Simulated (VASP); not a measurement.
# GaN (R3m) in VASP: single point with r2SCAN

Aim: the single point of GaN with r2SCAN.

Program: VASP 6.6.1. These are calculated values, not measurements. Logs are shortened: lines on timing, memory, paths and dates and some standing lists are left out, and cuts for length are marked.

### 1 The cell of the first run

Symmetry: R3m, No. 160, trigonal system. The conventional cell has a = 3.180 Å, b = 3.180 Å, c = 46.743 Å, α = 90.00°, β = 90.00°, γ = 120.00°. Ga (site symmetry 3m) has 4 N at 1.95 Å within 2.6 Å. Within 2.6 Å of Ga (site symmetry 3m) lie 4 N at 1.95 Å. Ga (site symmetry 3m) has 4 N at 1.95 Å within 2.6 Å. Within 2.6 Å of Ga (site symmetry 3m) lie 4 N at 1.95 Å. Ga (site symmetry 3m) has 4 N at 1.95 Å within 2.6 Å. Within 2.7 Å of Ga (site symmetry 3m) lie 6 N at 1.95 to 2.68 Å. Within 2.6 Å of N (site symmetry 3m) lie 4 Ga at 1.95 Å. N (site symmetry 3m) has 4 Ga at 1.95 Å within 2.6 Å.

### 2 Single point, r2SCAN

POSCAR

```
GaN
1.0
    2.2489367689     -2.2489367689      0.0000000000
    2.2489367689      0.0000000000     -2.2489367689
   11.9944793633      7.4963809318      7.4963809318
Ga N
6 6
Direct
    0.7361201400     -0.2638798600      0.3958000000
    0.1805701400      0.1805701400      0.2291333333
    0.2916701400      0.2916701400      0.5624666667
    0.4027701400      0.4027701400      0.8958000000
   -0.1527798600     -0.1527798600      0.7291333333
    0.6250201400      0.6250201400      0.0624666667
    0.3750076400      0.3750076400      0.4374666667
    0.8194576400      0.8194576400      0.2708000000
   -0.0694423600     -0.0694423600      0.6041333333
    0.0416576400      0.0416576400      0.9374666667
   -0.5138923600     -0.5138923600      0.7708000000
    0.2639076400      0.2639076400      0.1041333333
```

INCAR.step1

```
  PREC = Accurate
  ENCUT = 520
  ISMEAR = 0
  SIGMA = 0.05
  LREAL = F
  LASPH = T
  NELM = 80
  NBANDS = 66
  GGA = PE
  ALGO = Normal
  EDIFF = 1E-4
  LWAVE = T
  LCHARG = F
```

INCAR.step2

```
  PREC = Accurate
  ENCUT = 520
  EDIFF = 1E-6
  ISMEAR = 0
  SIGMA = 0.05
  LREAL = F
  LASPH = T
  NELM = 80
  ALGO = Normal
  ISIF = 2
  LWAVE = F
  LCHARG = T
  METAGGA = R2SCAN
  LMIXTAU = T
  LELF = T
  LVHAR = T
  NBANDS = 66
  ISTART = 1
```

KPOINTS

```
Automatic mesh
0
Gamma
  10 10 2
```

Potentials or basis: VASP PAW PBE potentials, release 64 (Ga_d, N).

On the command line:

```
$ cat potpaw_PBE.64/Ga_d/POTCAR potpaw_PBE.64/N/POTCAR > POTCAR
$ cp INCAR.step1 INCAR
$ mpirun -np 1 vasp_std > vasp.out
$ cp INCAR.step2 INCAR
$ mpirun -np 1 vasp_std > vasp.out
```

OUTCAR:

```text
PREC = Accurate
   ENCUT = 520
   EDIFF = 1E-6
   ISMEAR = 0
   LREAL = F
   LASPH = T
   NELM = 80
   ISIF = 2
   METAGGA = R2SCAN
   ISTART = 1

 ion  position               nearest neighbor table
   1  0.736  0.736  0.396-   8 1.95   7 1.95   7 1.95   7 1.95
   2  0.181  0.181  0.229-  12 1.95   8 1.95   8 1.95   8 1.95
   3  0.292  0.292  0.562-   9 1.95   9 1.95   9 1.95   7 1.95
   4  0.403  0.403  0.896-  11 1.95  10 1.95  10 1.95  10 1.95
   5  0.847  0.847  0.729-   9 1.95  11 1.95  11 1.95  11 1.95
   6  0.625  0.625  0.062-  12 1.95  12 1.95  12 1.95
   7  0.375  0.375  0.437-   3 1.95   1 1.95   1 1.95   1 1.95
   8  0.819  0.819  0.271-   1 1.95   2 1.95   2 1.95   2 1.95
   9  0.931  0.931  0.604-   3 1.95   3 1.95   3 1.95   5 1.95
  10  0.042  0.042  0.937-   4 1.95   4 1.95   4 1.95
  11  0.486  0.486  0.771-   4 1.95   5 1.95   5 1.95   5 1.95
  12  0.264  0.264  0.104-   6 1.95   6 1.95   6 1.95   2 1.95

  LATTYP: Found a trigonal (rhomboedric) cell.
 ALAT       =    15.6889306398
 COS(alpha) =     0.9794520407

  Lattice vectors:

 A1 = (   9.7455425944,   9.7453177007,   7.4963809318)
 A2 = (   7.4966058255,   9.7453177007,   9.7453177007)
 A3 = (   9.7455425944,   7.4963809318,   9.7453177007)

Analysis of symmetry for initial positions (statically):
=====================================================================
 Subroutine PRICEL returns:
 Original cell was already a primitive cell.

 Routine SETGRP: Setting up the symmetry group for a
 trigonal (rhombohedral) supercell.

 Subroutine GETGRP returns: Found  2 space group operations
 (whereof  2 operations were pure point group operations)
 out of a pool of 12 trial point group operations.

The static configuration has the point symmetry C_1h.

Analysis of symmetry for dynamics (positions and initial velocities):
=====================================================================
 Subroutine PRICEL returns:
 Original cell was already a primitive cell.

 Routine SETGRP: Setting up the symmetry group for a
 trigonal (rhombohedral) supercell.

 Subroutine GETGRP returns: Found  2 space group operations
 (whereof  2 operations were pure point group operations)
 out of a pool of 12 trial point group operations.

The dynamic configuration has the point symmetry C_1h.

 Subroutine INISYM returns: Found  2 space group operations
 (whereof  2 operations are pure point group operations),
 and found     1 'primitive' translations

----------------------------------------------------------------------------------------

                                     Primitive cell

  volume of cell :     136.4938

  direct lattice vectors                    reciprocal lattice vectors
     2.248936769 -2.248936769  0.000000000     0.123513922 -0.321140643  0.123513922
     2.248936769  0.000000000 -2.248936769     0.123513922  0.123513922 -0.321140643
    11.994479363  7.496380932  7.496380932     0.037054547  0.037054547  0.037054547

  length of vectors
     3.180476879  3.180476879 16.008091371     0.365571731  0.365571731  0.064180358

  position of ions in fractional coordinates (direct lattice)
     0.736120140  0.736120140  0.395800000
     0.180570140  0.180570140  0.229133333
     0.291670140  0.291670140  0.562466667
     0.402770140  0.402770140  0.895800000
     0.847220140  0.847220140  0.729133333
     0.625020140  0.625020140  0.062466667
     0.375007640  0.375007640  0.437466667
     0.819457640  0.819457640  0.270800000
     0.930557640  0.930557640  0.604133333
     0.041657640  0.041657640  0.937466667
     0.486107640  0.486107640  0.770800000
     0.263907640  0.263907640  0.104133333
[... 39 lines left out ...]
|           W    W    AA    RRRRR   N    N  II  N    N   GGGG   !!!           |
|           W    W   A  A   R    R  NN   N  II  NN   N  G    G  !!!           |
|           W    W  A    A  R    R  N N  N  II  N N  N  G       !!!           |
|           W WW W  AAAAAA  RRRRR   N  N N  II  N  N N  G  GGG   !            |
|           WW  WW  A    A  R   R   N   NN  II  N   NN  G    G                |
|           W    W  A    A  R    R  N    N  II  N    N   GGGG   !!!           |
|                                                                             |
|     Your reciprocal lattice and k-lattice belong to different lattice       |
|     classes:                                                                |
|                                                                             |
|        The reciprocal lattice is rhombohedral (trigonal),                   |
|        whereas your k-lattice is base-centered monoclinic.                  |
|                                                                             |
|     Results are often still useful ...                                      |
|                                                                             |
 -----------------------------------------------------------------------------

 WARNING: IBZKPT: internal override: KBLOWUP is changed to .FALSE.
      ... skipping the blow-up phase ...

 Subroutine IBZKPT returns following result:
 ===========================================

 Found     62 irreducible k-points:

 Following reciprocal coordinates:
            Coordinates               Weight
  0.000000  0.000000  0.000000      1.000000
  0.100000  0.000000 -0.000000      4.000000
  0.200000  0.000000 -0.000000      4.000000
  0.300000  0.000000 -0.000000      4.000000
  0.400000  0.000000  0.000000      4.000000
  0.500000  0.000000 -0.000000      2.000000
[... 16 lines left out ...]
  0.300000  0.300000  0.000000      2.000000
  0.400000  0.300000  0.000000      4.000000
 [... further k-points ...]
   k-points           NKPTS =     62   k-points in BZ     NKDIM =     62   number of bands    NBANDS=     66
   number of dos      NEDOS =    301   number of ions     NIONS =     12
   total plane-waves  NPLWV =  69120
   dimension x,y,z NGX =    24 NGY =   24 NGZ =  120
   dimension x,y,z NGXF=    48 NGYF=   48 NGZF=  240
   ions per type =               6   6
   NGX,Y,Z   is equivalent  to a cutoff of  12.54, 12.54, 12.46 a.u.
   NGXF,Y,Z  is equivalent  to a cutoff of  25.09, 25.09, 24.92 a.u.
 SYSTEM =  unknown system
   PREC   = accura    normal or accurate (medium, high low for compatibility)
   ISTART =      1    job   : 0-new  1-cont  2-samecut
   ICHARG =      0    charge: 1-file 2-atom 10-const
   ISPIN  =      1    spin polarized calculation?
   LNONCOLLINEAR =      F non collinear calculations
   LSORBIT =      F    spin-orbit coupling
   LASPH  =      T    aspherical Exc in radial PAW
   ENCUT  =  520.0 eV  38.22 Ry    6.18 a.u.   5.91  5.91 29.76*2*pi/ulx,y,z
   NELM   =     80;   NELMIN=  2; NELMDL=  0     # of ELM steps
   EDIFF  = 0.1E-05   stopping-criterion for ELM
   LREAL  =      F    real-space projection
   EDIFFG = 0.1E-04   stopping-criterion for IOM
   NSW    =      0    number of steps for IOM
   IBRION =     -1    ionic relax: 0-MD 1-quasi-New 2-CG
   NFREE  =      0    steps in history (QN), initial steepest desc. (CG)
   ISIF   =      2    stress and relaxation
   ISYM   =      2    0-nonsym 1-usesym 2-fastsym
   POTIM  = 0.5000    time-step for ionic-motion
   TEBEG  =    0.0;   TEEND  =   0.0 temperature during run
   PSTRESS=    0.0 pullay stress
   NELECT =     108.0000    total number of electrons
   NUPDOWN=      -1.0000    fix difference up-down
   EMIN   =  10.00;   EMAX   =-10.00  energy-range for DOS
   EFERMI =   0.00;   METHOD = LEGACY
   ISMEAR =     0;   SIGMA  =   0.05  broadening in eV -4-tet -1-fermi 0-gaus
   EFERMI_NEDOS =   21; number of points for ismear=-14 and -15
   IALGO  =     38    algorithm
   IMIX   =      4    mixing-type and parameters
     AMIX     =   0.40;   BMIX     =  1.00
     AMIX_MAG =   1.60;   BMIX_MAG =  1.00
  volume/ion in A,a.u.               =      11.37        76.76
  Fermi-wavevector in a.u.,A,eV,Ry     =   1.514183  2.861391 31.194768  2.292751
  Thomas-Fermi vector in A             =   2.623875
   LORBIT       =      0    0 simple, 1 ext, 2 COOP (PROOUT), +10 PAW based schemes
   METAGGA = R2SCAN    functional components
   LHFCALC =     F    Hartree Fock is set to
   AEXX    =    0.0000 exact exchange contribution
   IVDW    =     0    specifies the selected vdW correction
   LEPSILON=     F    determine dielectric tensor
   LRPA    =     F    only Hartree local field effects (RPA)
 non-spin polarized calculation
 Gauss-broadening in eV      SIGMA  =   0.05
  energy-cutoff  :      520.00
  volume of cell :      136.49
 maximum number of plane-waves:      3700
   NGX = 11   NGY = 11   NGZ = 59

 number of electron     107.9999971 magnetization

 Free energy of the ion-electron system (eV)
  ---------------------------------------------------
  ext. energy  EPLUGINS =         0.00000000
  ---------------------------------------------------
  free energy    TOTEN  =      -130.13667856 eV

  energy without entropy =     -130.13667856  energy(sigma->0) =     -130.13667856

 E-fermi :   5.5449     XC(G=0): -12.7005

 val. band max:        5.3099506443   @ k =   0.0000   0.0000   0.5000
 cond. band min:       7.0759678353   @ k =   0.0000   0.0000   0.0000
 fundamental gap:      1.7660171910
 Fermi energy:         5.5449055275

 k-point     1 :       0.0000    0.0000    0.0000
  band No.  band energies     occupation
      1     -11.8638      2.00000
      2     -11.4992      2.00000
      3     -11.2750      2.00000
      4     -10.9590      2.00000
      5     -10.6936      2.00000
      6     -10.2576      2.00000
[... 1645 lines left out ...]
     65      14.0752      0.00000
     66      14.4661      0.00000

 [... further k-points ...]
[... 5 lines left out ...]
  --------------------------------------------------------------------------------------
  -------------------------------------------------------------------------------------
  Total       -0.5133050     -0.5145288     -0.5145288      0.7890576      0.7868794      0.7890551
  in kB       -6.0252221     -6.0395876     -6.0395876      9.2620330      9.2364643      9.2620031
  external PRESSURE =      -6.0347991 kB  Pullay stress =       0.0000000 kB

 VOLUME and BASIS-vectors are now :
 -----------------------------------------------------------------------------
  energy-cutoff  :      520.00
  volume of cell :      136.49
      direct lattice vectors                 reciprocal lattice vectors
     2.248936769 -2.248936769  0.000000000     0.123513922 -0.321140643  0.123513922
     2.248936769  0.000000000 -2.248936769     0.123513922  0.123513922 -0.321140643
    11.994479363  7.496380932  7.496380932     0.037054547  0.037054547  0.037054547

 POSITION                                       TOTAL-FORCE (eV/Angst)
 -----------------------------------------------------------------------------------
      8.05839      1.31158      1.31158         0.113789      0.115288      0.115288
      3.56052      1.31158      1.31158         0.107851      0.125425      0.125425
      8.05839      3.56052      3.56052         0.118358      0.097380      0.097380
     12.55626      5.80945      5.80945        -0.123801     -0.123073     -0.123073
     12.55626      3.56052      3.56052         0.100624      0.118146      0.118146
      3.56052     -0.93736     -0.93736        -0.270294     -0.289770     -0.289770
      6.93392      2.43605      2.43605        -0.109715     -0.110376     -0.110376
      6.93392      0.18711      0.18711        -0.098569     -0.096518     -0.096518
     11.43180      2.43605      2.43605        -0.112532     -0.112439     -0.112439
     11.43180      6.93392      6.93392         0.504269      0.503690      0.503690
     11.43180      4.68499      4.68499        -0.154785     -0.152715     -0.152715
      2.43605      0.18711      0.18711        -0.075194     -0.075038     -0.075038
 -----------------------------------------------------------------------------------
    total drift:                               -0.072777     -0.080554     -0.080554

  FREE ENERGIE OF THE ION-ELECTRON SYSTEM (eV)
  ---------------------------------------------------
  free  energy   TOTEN  =      -130.1366785599 eV

  energy  without entropy=     -130.1366785599  energy(sigma->0) =     -130.13667856
```

It took 14 min on 1 thread of Intel Xeon 6975P-C (Granite Rapids), shared host; peak memory 0.52 GiB.

What came out:

| Item | Value |
| --- | --- |
| Free energy | -130.1367 eV |
| Pressure | -0.6 GPa |
| Largest force | 0.873 eV/Å |
| Band gap on the k mesh | 1.77 eV |

Forces on the atoms (eV/Å):
```
Ga   0.114  0.115  0.115
Ga   0.108  0.125  0.125
Ga   0.118  0.097  0.097
Ga  -0.124 -0.123 -0.123
Ga   0.101  0.118  0.118
Ga  -0.270 -0.290 -0.290
N   -0.110 -0.110 -0.110
N   -0.099 -0.097 -0.097
N   -0.113 -0.112 -0.112
N    0.504  0.504  0.504
N   -0.155 -0.153 -0.153
N   -0.075 -0.075 -0.075
```

Stress tensor (GPa, compression positive):
```
-0.60  0.93  0.93
 0.93 -0.60  0.92
 0.93  0.92 -0.60
```

Caveat: the PAW data sets were made with another functional, which shifts forces and pressure a little.
